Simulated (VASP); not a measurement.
# Al (P4_3) in VASP: single point with PBE

Aim: the single point of Al with PBE.

Everything below comes from runs of VASP 6.6.1. Logs are shortened: lines on timing, memory, paths and dates and some standing lists are left out, and cuts for length are marked.

**1. The cell of the first run**

It takes space group P4_3 (No. 78, tetragonal). The conventional cell has a = 6.328 Å, b = 6.328 Å, c = 4.273 Å, α = 90.00°, β = 90.00°, γ = 90.00°. Al (site symmetry 1) has 8 Al at 2.46 to 3.35 Å within 3.4 Å. Within 3.4 Å of Al (site symmetry 1) lie 8 Al at 2.45 to 3.35 Å.

The cell was generated, and may not be a known phase.

**2. Single point, PBE**

Contents of INCAR:

```
PREC = Accurate ; ENCUT = 500
EDIFF = 1E-6 ; ISMEAR = 0
SIGMA = 0.1 ; LREAL = F
LASPH = T ; NELM = 120
ALGO = Normal ; ISIF = 2
LWAVE = F ; LCHARG = F
GGA = PE ; NBANDS = 22
GGA_COMPAT = F
```

Contents of KPOINTS:

```
regular mesh
0
Gamma
  4 4 4
```

Contents of POSCAR:

```
Al
1.0
    6.3277806800      0.0000000000      0.0000000000
    0.0000000000      6.3277806800      0.0000000000
    0.0000000000      0.0000000000      4.2733303700
Al
8
Direct
    0.9304124400      0.4206246800      0.1610747100
    0.0695875600      0.5793753200      0.6610747100
    0.5793753200      0.9304124400      0.9110747100
    0.4206246800      0.0695875600      0.4110747100
    0.1368851100      0.2049938400      0.7795018800
    0.8631148900      0.7950061600      0.2795018800
    0.7950061600      0.1368851100      0.5295018800
    0.2049938400      0.8631148900      0.0295018800
```

Potentials or basis: VASP PAW PBE potentials, release 64 (Al).

On the command line:

```sh
> cat potpaw_PBE.64/Al/POTCAR > POTCAR
> mpirun -np 1 vasp_std > vasp.out
```

OUTCAR:

```text
PREC = Accurate
   ENCUT = 500
   EDIFF = 1E-6
   ISMEAR = 0
   LREAL = F
   LASPH = T
   NELM = 120
   ISIF = 2
   GGA = PE

 ion  position               nearest neighbor table
   1  0.930  0.421  0.161-   6 2.46   5 2.50   2 2.52   2 2.52   7 2.54   5 3.25   8 3.34   7 3.35

   2  0.070  0.579  0.661-   5 2.46   6 2.50   1 2.52   1 2.52   8 2.54   6 3.25   7 3.34   8 3.35

   3  0.579  0.930  0.911-   8 2.46   7 2.50   4 2.52   4 2.52   6 2.54   7 3.25   5 3.34   6 3.35
[... 7 lines left out ...]
   7  0.795  0.137  0.530-   5 2.45   6 2.45   4 2.46   3 2.50   1 2.54   3 3.25   2 3.34   1 3.35

   8  0.205  0.863  0.030-   5 2.45   6 2.45   3 2.46   4 2.50   2 2.54   4 3.25   1 3.34   2 3.35

  LATTYP: Found a simple tetragonal cell.
 ALAT       =     6.3277806800
 C/A-ratio  =     0.6753284581

  Lattice vectors:

 A1 = (   6.3277806800,   0.0000000000,   0.0000000000)
 A2 = (   0.0000000000,   6.3277806800,   0.0000000000)
 A3 = (   0.0000000000,   0.0000000000,   4.2733303700)

Analysis of symmetry for initial positions (statically):
=====================================================================
 Subroutine PRICEL returns:
 Original cell was already a primitive cell.

 Routine SETGRP: Setting up the symmetry group for a
 simple tetragonal supercell.

 Subroutine GETGRP returns: Found  4 space group operations
 (whereof  1 operations were pure point group operations)
 out of a pool of 16 trial point group operations.

The static configuration has the point symmetry C_1 .
 The point group associated with its full space group is C_1 .

Analysis of symmetry for dynamics (positions and initial velocities):
=====================================================================
 Subroutine PRICEL returns:
 Original cell was already a primitive cell.

 Routine SETGRP: Setting up the symmetry group for a
 simple tetragonal supercell.

 Subroutine GETGRP returns: Found  4 space group operations
 (whereof  1 operations were pure point group operations)
 out of a pool of 16 trial point group operations.

The dynamic configuration has the point symmetry C_1 .
 The point group associated with its full space group is C_1 .

 Subroutine INISYM returns: Found  4 space group operations
 (whereof  1 operations are pure point group operations),
 and found     1 'primitive' translations

----------------------------------------------------------------------------------------

[... 102 lines left out ...]
   NFREE  =      0    steps in history (QN), initial steepest desc. (CG)
   ISIF   =      2    stress and relaxation
   ISYM   =      2    0-nonsym 1-usesym 2-fastsym
   POTIM  = 0.5000    time-step for ionic-motion
   TEBEG  =    0.0;   TEEND  =   0.0 temperature during run
   PSTRESS=    0.0 pullay stress
   NELECT =      24.0000    total number of electrons
   NUPDOWN=      -1.0000    fix difference up-down
   EMIN   =  10.00;   EMAX   =-10.00  energy-range for DOS
   EFERMI =   0.00;   METHOD = LEGACY
   ISMEAR =     0;   SIGMA  =   0.10  broadening in eV -4-tet -1-fermi 0-gaus
   EFERMI_NEDOS =   21; number of points for ismear=-14 and -15
   IALGO  =     38    algorithm
   IMIX   =      4    mixing-type and parameters
     AMIX     =   0.40;   BMIX     =  1.00
     AMIX_MAG =   1.60;   BMIX_MAG =  1.00
  volume/ion in A,a.u.               =      21.39       144.34
  Fermi-wavevector in a.u.,A,eV,Ry     =   0.850594  1.607389  9.843945  0.723510
  Thomas-Fermi vector in A             =   1.966595
   LORBIT       =      0    0 simple, 1 ext, 2 COOP (PROOUT), +10 PAW based schemes
   GGA     = PE    functional components
   LHFCALC =     F    Hartree Fock is set to
   AEXX    =    0.0000 exact exchange contribution
   IVDW    =     0    specifies the selected vdW correction
   LEPSILON=     F    determine dielectric tensor
   LRPA    =     F    only Hartree local field effects (RPA)
 non-spin polarized calculation
 Gauss-broadening in eV      SIGMA  =   0.10
  energy-cutoff  :      500.00
  volume of cell :      171.11
 maximum number of plane-waves:      4376
 NGX is ok and might be reduce to    48

 number of electron      24.0000000 magnetization

 Free energy of the ion-electron system (eV)
  ---------------------------------------------------
  ext. energy  EPLUGINS =         0.00000000
  ---------------------------------------------------
  free energy    TOTEN  =       -24.43385683 eV

  energy without entropy =      -24.40916621  energy(sigma->0) =      -24.42151152

 E-fermi :   4.9255     XC(G=0):  -8.8305

 val. band max:        4.9152274806   @ k =   0.5000   0.5000   0.5000
 cond. band min:       5.0452106623   @ k =   0.2500   0.2500   0.0000
 fundamental gap:      0.1299831816
 Fermi energy:         4.9255147229

 k-point     1 :       0.0000    0.0000    0.0000
  band No.  band energies     occupation
      1      -5.0319      2.00000
      2      -2.6696      2.00000
      3      -1.2460      2.00000
      4      -1.2460      2.00000
      5       0.3127      2.00000
      6       2.3459      2.00000
[... 439 lines left out ...]
     21       8.8770      0.00000
     22       8.8770      0.00000

------------------------ aborting loop because EDIFF is reached ----------------------------------------

  FORCE on cell =-STRESS in cart. coord.  units (eV):
  Direction    XX          YY          ZZ          XY          YZ          ZX
  --------------------------------------------------------------------------------------
  -------------------------------------------------------------------------------------
  Total       13.0728514     13.0728514     12.4973173      0.0000000     -0.0000000      0.0000000
  in kB      122.4085072    122.4085072    117.0194553      0.0000002     -0.0000000      0.0000000
  external PRESSURE =     120.6121566 kB  Pullay stress =       0.0000000 kB

 VOLUME and BASIS-vectors are now :
 -----------------------------------------------------------------------------
  energy-cutoff  :      500.00
  volume of cell :      171.11
      direct lattice vectors                 reciprocal lattice vectors
     6.327780680  0.000000000  0.000000000     0.158033290  0.000000000  0.000000000
     0.000000000  6.327780680  0.000000000     0.000000000  0.158033290  0.000000000
     0.000000000  0.000000000  4.273330370     0.000000000  0.000000000  0.234009523

 POSITION                                       TOTAL-FORCE (eV/Angst)
 -----------------------------------------------------------------------------------
      5.88745      2.66162      0.68833        -0.686861     -0.853412      0.160169
      0.44033      3.66616      2.82499         0.686861      0.853412      0.160169
      3.66616      5.88745      3.89332         0.853412     -0.686861      0.160169
      2.66162      0.44033      1.75666        -0.853412      0.686861      0.160169
      0.86618      1.29716      3.33107         0.808733      0.204017     -0.160169
      5.46160      5.03062      1.19440        -0.808733     -0.204017     -0.160169
      5.03062      0.86618      2.26274        -0.204017      0.808733     -0.160169
      1.29716      5.46160      0.12607         0.204017     -0.808733     -0.160169
 -----------------------------------------------------------------------------------
    total drift:                               -0.000000      0.000000      0.000031

  FREE ENERGIE OF THE ION-ELECTRON SYSTEM (eV)
  ---------------------------------------------------
  free  energy   TOTEN  =       -24.4338568285 eV

  energy  without entropy=      -24.4091662141  energy(sigma->0) =      -24.42151152
```

OSZICAR:

```text
N       E                     dE             d eps       ncg     rms          rms(c)
DAV:   1     0.312517983651E+02    0.31252E+02   -0.80838E+03   792   0.829E+02
DAV:   2    -0.229735106807E+02   -0.54225E+02   -0.51592E+02   970   0.113E+02
DAV:   3    -0.254563192316E+02   -0.24828E+01   -0.24432E+01  1062   0.215E+01
DAV:   4    -0.255077839042E+02   -0.51465E-01   -0.51440E-01  1064   0.361E+00
DAV:   5    -0.255088062411E+02   -0.10223E-02   -0.10223E-02  1034   0.489E-01    0.507E+00
DAV:   6    -0.246603037330E+02    0.84850E+00   -0.10968E+00   918   0.319E+00    0.284E+00
DAV:   7    -0.244303855882E+02    0.22992E+00   -0.70021E-01   998   0.271E+00    0.699E-01
DAV:   8    -0.244316123979E+02   -0.12268E-02   -0.56992E-02   934   0.104E+00    0.328E-01
DAV:   9    -0.244331934354E+02   -0.15810E-02   -0.10088E-02   974   0.388E-01    0.121E-01
DAV:  10    -0.244336284841E+02   -0.43505E-03   -0.35061E-03   922   0.203E-01    0.525E-02
DAV:  11    -0.244338410282E+02   -0.21254E-03   -0.62643E-04   918   0.102E-01    0.125E-02
DAV:  12    -0.244338444082E+02   -0.33801E-05   -0.70725E-05  1018   0.313E-02    0.737E-03
DAV:  13    -0.244338567035E+02   -0.12295E-04   -0.26672E-05   906   0.198E-02    0.349E-03
DAV:  14    -0.244338568285E+02   -0.12500E-06   -0.64286E-07   702   0.398E-03
   1 F= -.24433857E+02 E0= -.24421512E+02  d E =-.246906E-01
```

stdout:

```text
POSCAR found type information on POSCAR Al
 POSCAR found :  1 types and       8 ions
 scaLAPACK will be used
 LDA part: xc-table for (Slater+PW92), standard interpolation
 POSCAR, INCAR and KPOINTS ok, starting setup
 FFT: planning ... GRIDC
 FFT: planning ... GRID_SOFT
 FFT: planning ... GRID
 WAVECAR not read
 entering main loop
```

It took 42 s on 1 thread of Intel Xeon 8481C, shared host; peak memory 0.26 GiB.

What came out:

```yaml
Free_energy: -24.4339 eV
Pressure: 12.1 GPa
Largest_force: 1.107 eV/Å
Band_gap_on_the_k_mesh: zero (bands 12 and 13 overlap by 0.67 eV)
```

Forces in eV/Å, atoms in the order of the input:
```
Al  -0.687 -0.853  0.160
Al   0.687  0.853  0.160
Al   0.853 -0.687  0.160
Al  -0.853  0.687  0.160
Al   0.809  0.204 -0.160
Al  -0.809 -0.204 -0.160
Al  -0.204  0.809 -0.160
Al   0.204 -0.809 -0.160
```

Stress tensor (GPa, compression positive):
```
12.24  0.00  0.00
 0.00 12.24  0.00
 0.00  0.00 11.70
```

Caveat: the k points lie up to 0.37 Å⁻¹ apart, too coarse for converged energies and pressures of a metal; forces of over 1 eV/Å act on the atoms, so gaps and moduli don't describe the material at rest.

The gap in the log of VASP goes by the Fermi energy; the results here count the filled bands.